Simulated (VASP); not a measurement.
# AlN (F-43m) in VASP: a series of runs

The runs below take AlN through relaxation of cell and atoms, single point, with PBE.

Everything below comes from runs of VASP 6.6.1. Logs are shortened: lines on timing, memory, paths and dates and some standing lists are left out, and cuts for length are marked.

## Step 1: The cell of the first run

It takes space group F-43m (No. 216, cubic). Conventional cell: a = 4.368 Å, b = 4.368 Å, c = 4.368 Å, α = 90.00°, β = 90.00°, γ = 90.00°. Al (site symmetry -43m) has 4 N at 1.89 Å within 2.5 Å. N (site symmetry -43m) has 4 Al at 1.89 Å within 2.5 Å.

## Step 2: Relaxation of cell and atoms, PBE

The input, INCAR:

```
ALGO = Normal ; EDIFF = 1E-7
EDIFFG = -0.002 ; ENCUT = 600
GGA = PE ; GGA_COMPAT = F
IBRION = 2 ; ISIF = 3
ISMEAR = 0 ; LASPH = T
LCHARG = F ; LREAL = F
LWAVE = F ; NELM = 120
NELMIN = 4 ; NSW = 100
PREC = Accurate ; SIGMA = 0.02
```

The input, KPOINTS:

```
k-points
0
Gamma
  10 10 10
```

The input, POSCAR:

```
AlN
1.0
    0.0000000000      2.1839935600      2.1839935600
    2.1839935600      0.0000000000      2.1839935600
    2.1839935600      2.1839935600      0.0000000000
Al N
1 1
Direct
    0.0000000000      0.0000000000      0.0000000000
    0.2500000000      0.2500000000      0.2500000000
```

Potentials or basis: VASP PAW PBE potentials, release 64 (Al, N).

Command:

```
> cat potpaw_PBE.64/Al/POTCAR potpaw_PBE.64/N/POTCAR > POTCAR
> mpirun -np 1 vasp_std > vasp.out
```

OUTCAR:

```text
EDIFF = 1E-7
   EDIFFG = -0.002
   ENCUT = 600
   GGA = PE
   IBRION = 2
   ISIF = 3
   ISMEAR = 0
   LASPH = T
   LREAL = F
   NELM = 120
   NELMIN = 4
   NSW = 100
   PREC = Accurate

 ion  position               nearest neighbor table
   1  0.000  0.000  0.000-   2 1.89   2 1.89   2 1.89   2 1.89
   2  0.250  0.250  0.250-   1 1.89   1 1.89   1 1.89   1 1.89

  LATTYP: Found a face centered cubic cell.
 ALAT       =     4.3679871200

  Lattice vectors:

 A1 = (   0.0000000000,   2.1839935600,   2.1839935600)
 A2 = (   2.1839935600,   0.0000000000,   2.1839935600)
 A3 = (   2.1839935600,   2.1839935600,   0.0000000000)

Analysis of symmetry for initial positions (statically):
=====================================================================
 Subroutine PRICEL returns:
 Original cell was already a primitive cell.

 Routine SETGRP: Setting up the symmetry group for a
 face centered cubic supercell.

 Subroutine GETGRP returns: Found 24 space group operations
 (whereof 24 operations were pure point group operations)
 out of a pool of 48 trial point group operations.

The static configuration has the point symmetry T_d .

Analysis of symmetry for dynamics (positions and initial velocities):
=====================================================================
 Subroutine PRICEL returns:
 Original cell was already a primitive cell.

 Routine SETGRP: Setting up the symmetry group for a
 face centered cubic supercell.

 Subroutine GETGRP returns: Found 24 space group operations
 (whereof 24 operations were pure point group operations)
 out of a pool of 48 trial point group operations.

The dynamic configuration has the point symmetry T_d .

 Subroutine INISYM returns: Found 24 space group operations
 (whereof 24 operations are pure point group operations),
 and found     1 'primitive' translations

----------------------------------------------------------------------------------------

                                     Primitive cell

  volume of cell :      20.8345

  direct lattice vectors                    reciprocal lattice vectors
     0.000000000  2.183993560  2.183993560    -0.228938404  0.228938404  0.228938404
     2.183993560  0.000000000  2.183993560     0.228938404 -0.228938404  0.228938404
     2.183993560  2.183993560  0.000000000     0.228938404  0.228938404 -0.228938404

  length of vectors
     3.088633313  3.088633313  3.088633313     0.396532948  0.396532948  0.396532948

  position of ions in fractional coordinates (direct lattice)
     0.000000000  0.000000000  0.000000000
     0.250000000  0.250000000  0.250000000

  ion indices of the primitive-cell ions
   primitive index   ion index
                 1           1
                 2           2

----------------------------------------------------------------------------------------

 KPOINTS: k-points

Automatic generation of k-mesh.
 Grid dimensions read from file:
 generate k-points for:   10   10   10

 Generating k-lattice:

  Cartesian coordinates                     Fractional coordinates (reciprocal lattice)
    -0.022893840  0.022893840  0.022893840     0.100000000  0.000000000  0.000000000
     0.022893840 -0.022893840  0.022893840     0.000000000  0.100000000  0.000000000
     0.022893840  0.022893840 -0.022893840     0.000000000  0.000000000  0.100000000

  Length of vectors
     0.039653295  0.039653295  0.039653295

  Shift w.r.t. Gamma in fractional coordinates (k-lattice)
     0.000000000  0.000000000  0.000000000

 Subroutine IBZKPT returns following result:
 ===========================================

 Found     47 irreducible k-points:

 Following reciprocal coordinates:
            Coordinates               Weight
  0.000000  0.000000  0.000000      1.000000
  0.100000  0.000000  0.000000      8.000000
  0.200000  0.000000  0.000000      8.000000
  0.300000  0.000000  0.000000      8.000000
  0.400000  0.000000  0.000000      8.000000
  0.500000  0.000000  0.000000      4.000000
[... 16 lines left out ...]
  0.300000  0.300000  0.000000      6.000000
  0.400000  0.300000  0.000000     24.000000
 [... further k-points ...]
   k-points           NKPTS =     47   k-points in BZ     NKDIM =     47   number of bands    NBANDS=      8
   number of dos      NEDOS =    301   number of ions     NIONS =      2
   total plane-waves  NPLWV =  21952
   dimension x,y,z NGX =    28 NGY =   28 NGZ =   28
   dimension x,y,z NGXF=    56 NGYF=   56 NGZF=   56
   ions per type =               1   1
   NGX,Y,Z   is equivalent  to a cutoff of  15.07, 15.07, 15.07 a.u.
   NGXF,Y,Z  is equivalent  to a cutoff of  30.14, 30.14, 30.14 a.u.
 SYSTEM =  unknown system
   PREC   = accura    normal or accurate (medium, high low for compatibility)
   ISTART =      0    job   : 0-new  1-cont  2-samecut
   ICHARG =      2    charge: 1-file 2-atom 10-const
   ISPIN  =      1    spin polarized calculation?
   LNONCOLLINEAR =      F non collinear calculations
   LSORBIT =      F    spin-orbit coupling
   LASPH  =      T    aspherical Exc in radial PAW
   ENCUT  =  600.0 eV  44.10 Ry    6.64 a.u.   6.17  6.17  6.17*2*pi/ulx,y,z
   NELM   =    120;   NELMIN=  4; NELMDL= -5     # of ELM steps
   EDIFF  = 0.1E-06   stopping-criterion for ELM
   LREAL  =      F    real-space projection
   EDIFFG = -.2E-02   stopping-criterion for IOM
   NSW    =    100    number of steps for IOM
   IBRION =      2    ionic relax: 0-MD 1-quasi-New 2-CG
   NFREE  =      1    steps in history (QN), initial steepest desc. (CG)
   ISIF   =      3    stress and relaxation
   ISYM   =      2    0-nonsym 1-usesym 2-fastsym
   POTIM  = 0.5000    time-step for ionic-motion
   TEBEG  =    0.0;   TEEND  =   0.0 temperature during run
   PSTRESS=    0.0 pullay stress
   NELECT =       8.0000    total number of electrons
   NUPDOWN=      -1.0000    fix difference up-down
   EMIN   =  10.00;   EMAX   =-10.00  energy-range for DOS
   EFERMI =   0.00;   METHOD = LEGACY
   ISMEAR =     0;   SIGMA  =   0.02  broadening in eV -4-tet -1-fermi 0-gaus
   EFERMI_NEDOS =   21; number of points for ismear=-14 and -15
   IALGO  =     38    algorithm
   IMIX   =      4    mixing-type and parameters
     AMIX     =   0.40;   BMIX     =  1.00
     AMIX_MAG =   1.60;   BMIX_MAG =  1.00
  volume/ion in A,a.u.               =      10.42        70.30
  Fermi-wavevector in a.u.,A,eV,Ry     =   1.189899  2.248583 19.263943  1.415860
  Thomas-Fermi vector in A             =   2.325996
   LORBIT       =      0    0 simple, 1 ext, 2 COOP (PROOUT), +10 PAW based schemes
   GGA     = PE    functional components
   LHFCALC =     F    Hartree Fock is set to
   AEXX    =    0.0000 exact exchange contribution
   IVDW    =     0    specifies the selected vdW correction
   LEPSILON=     F    determine dielectric tensor
   LRPA    =     F    only Hartree local field effects (RPA)
 conjugate gradient relaxation of ions
 non-spin polarized calculation
 Gauss-broadening in eV      SIGMA  =   0.02
  energy-cutoff  :      600.00
  volume of cell :       20.83
 maximum number of plane-waves:       725
 NGX is ok and might be reduce to    28

--------------------------------------- Ionic step        1  -------------------------------------------

 number of electron       7.9999999 magnetization

 Free energy of the ion-electron system (eV)
  ---------------------------------------------------
  ext. energy  EPLUGINS =         0.00000000
  ---------------------------------------------------
  free energy    TOTEN  =       -14.84195160 eV

  energy without entropy =      -14.84195160  energy(sigma->0) =      -14.84195160

------------------------ aborting loop because EDIFF is reached ----------------------------------------

  FORCE on cell =-STRESS in cart. coord.  units (eV):
  Direction    XX          YY          ZZ          XY          YZ          ZX
  --------------------------------------------------------------------------------------
  -------------------------------------------------------------------------------------
  Total        0.5821399      0.5821399      0.5821399      0.0000000     -0.0000000      0.0000000
  in kB       44.7665778     44.7665778     44.7665778      0.0000000     -0.0000000      0.0000000
  external PRESSURE =      44.7665778 kB  Pullay stress =       0.0000000 kB
[... 57 lines left out ...]
  energy  without entropy=      -14.8433753179  energy(sigma->0) =      -14.84337532

--------------------------------------- Ionic step        3  -------------------------------------------

 number of electron       8.0000000 magnetization

 Free energy of the ion-electron system (eV)
  ---------------------------------------------------
  ext. energy  EPLUGINS =         0.00000000
  ---------------------------------------------------
  free energy    TOTEN  =       -14.84832687 eV

  energy without entropy =      -14.84832687  energy(sigma->0) =      -14.84832687

 E-fermi :   5.8706     XC(G=0): -10.8376

 val. band max:        5.7624957739   @ k =   0.0000   0.0000   0.0000
 cond. band min:       9.0690391415   @ k =   0.5000   0.5000   0.0000
 fundamental gap:      3.3065433675
 Fermi energy:         5.8706012334

 k-point     1 :       0.0000    0.0000    0.0000
  band No.  band energies     occupation
      1      -9.0916      2.00000
      2       5.7625      2.00000
      3       5.7625      2.00000
      4       5.7625      2.00000
      5       9.7640      0.00000
      6      18.1054      0.00000
      7      18.1054      0.00000
      8      18.1054      0.00000
[... 243 lines left out ...]
 k-point    24 :       0.4000    0.3000    0.0000
  band No.  band energies     occupation
      1      -7.1445      2.00000
      2       1.6588      2.00000
      3       4.0849      2.00000
      4       4.3783      2.00000
      5      10.6291      0.00000
      6      15.1482      0.00000
      7      17.7550      0.00000
      8      20.1087      0.00000

 [... further k-points ...]

------------------------ aborting loop because EDIFF is reached ----------------------------------------

  FORCE on cell =-STRESS in cart. coord.  units (eV):
  Direction    XX          YY          ZZ          XY          YZ          ZX
  --------------------------------------------------------------------------------------
  -------------------------------------------------------------------------------------
  Total       -0.0004275     -0.0004275     -0.0004275      0.0000000      0.0000000      0.0000000
  in kB       -0.0321528     -0.0321528     -0.0321528      0.0000000      0.0000000      0.0000000
  external PRESSURE =      -0.0321528 kB  Pullay stress =       0.0000000 kB
[... 17 lines left out ...]
  FREE ENERGIE OF THE ION-ELECTRON SYSTEM (eV)
  ---------------------------------------------------
  free  energy   TOTEN  =       -14.8483268706 eV

  energy  without entropy=      -14.8483268706  energy(sigma->0) =      -14.84832687

 reached required accuracy - stopping structural energy minimisation
```

It took 33 s on 1 thread of Intel Xeon 8481C, shared host; peak memory 0.16 GiB.

Results:

| Property | Result |
| --- | --- |
| Free energy | -14.8483 eV |
| Relaxed volume | 10.65 Å³/atom |
| Relaxed cell | a = 3.112 Å, b = 3.112 Å, c = 3.112 Å, α = 60.00°, β = 60.00°, γ = 60.00° |
| Space group after relaxing (to 0.1 Å) | F-43m (No. 216) |
| Energy gained by relaxing | 3.2 meV/atom |
| Ionic steps | 3 |
| Pressure after relaxing | 0.0 GPa |
| Band gap on the k mesh | 3.31 eV (least direct gap 4.00 eV) |

Step by step:
```
step  energy change (eV)  largest force (eV/Å)  pressure (GPa)  volume (Å³)
   1              0.0000                0.0000            4.48        20.83
   2             -0.0014                0.0000           -3.67        21.72
   3             -0.0064                0.0000            0.00        21.30
```

Final structure:
```cif
data_structure
_symmetry_space_group_name_H-M 'P 1'
_symmetry_Int_Tables_number 1
_cell_length_a 3.1115
_cell_length_b 3.1115
_cell_length_c 3.1115
_cell_angle_alpha 60.000
_cell_angle_beta 60.000
_cell_angle_gamma 60.000
_cell_volume 21.30
loop_
_atom_site_label
_atom_site_type_symbol
_atom_site_fract_x
_atom_site_fract_y
_atom_site_fract_z
_atom_site_occupancy
Al1 Al 0.00000 0.00000 0.00000 1
N1 N 0.25000 0.25000 0.25000 1
```

Levels at points of the mesh, in eV from the valence-band top:
| k point | band 1 | band 2 | band 3 | band 4 | band 5 | band 6 | band 7 | band 8 |
| --- | --- | --- | --- | --- | --- | --- | --- | --- |
| (0.00, 0.00, 0.00) | -14.85 | 0.00 | 0.00 | 0.00 | 4.00 | 12.34 | 12.34 | 12.34 |
| (0.50, 0.00, 0.00) | -12.87 | -5.76 | -0.48 | -0.48 | 7.18 | 9.71 | 11.01 | 11.01 |
| (0.50, 0.50, 0.00) | -12.26 | -4.84 | -1.75 | -1.75 | 3.31 | 8.48 | 13.66 | 15.46 |

A k mesh can miss the band edges.

## Step 3: Single point, PBE

This run uses another cell than the first one, of 10.67 Å³/atom.

The input, INCAR:

```
SYSTEM = AlN
  PREC = Accurate
  ENCUT = 600
  EDIFF = 1E-6
  ISMEAR = 0
  SIGMA = 0.02
  LREAL = .False.
  LASPH = .True.
  NELM = 120
  ALGO = Normal
  ISIF = 2
  LWAVE = .False.
  LCHARG = .True.
  GGA = PE
  LELF = .True.
  LVHAR = .True.
  NBANDS = 11
  GGA_COMPAT = .False.
```

The input, KPOINTS:

```
regular mesh
0
Gamma
  10 10 10
  0 0 0
```

The input, POSCAR:

```
AlN
1.0
    0.0000000000      2.2012582248      2.2012582248
    2.2012582248      0.0000000000      2.2012582248
    2.2012582248      2.2012582248      0.0000000000
Al N
1 1
Direct
    0.0000000000      0.0000000000      0.0000000000
    0.2500000000      0.2500000000      0.2500000000
```

Potentials or basis: VASP PAW PBE potentials, release 64 (Al, N).

Command:

```
> cat potpaw_PBE.64/Al/POTCAR potpaw_PBE.64/N/POTCAR > POTCAR
> mpirun -np 1 vasp_std > vasp.out
```

Wall time 14 s (1 thread of Intel Xeon (Emerald Rapids), shared host); peak memory 0.15 GiB.

It converged, with:

```
Free energy            : -14.8489 eV
Pressure               : -0.3 GPa
Band gap on the k mesh : 3.31 eV (least direct gap 3.99 eV)
```

Levels at points of the mesh, in eV from the valence-band top:
```
           k point  band 1  band 2  band 3  band 4  band 5  band 6  band 7  band 8  band 9
(0.00, 0.00, 0.00)  -14.85    0.00    0.00    0.00    3.99   12.33   12.33   12.33   17.50
(0.50, 0.00, 0.00)  -12.87   -5.76   -0.48   -0.48    7.17    9.70   11.00   11.00   17.68
(0.50, 0.50, 0.00)  -12.25   -4.83   -1.75   -1.75    3.31    8.47   13.64   15.44   15.44
```

A k mesh can miss the band edges.
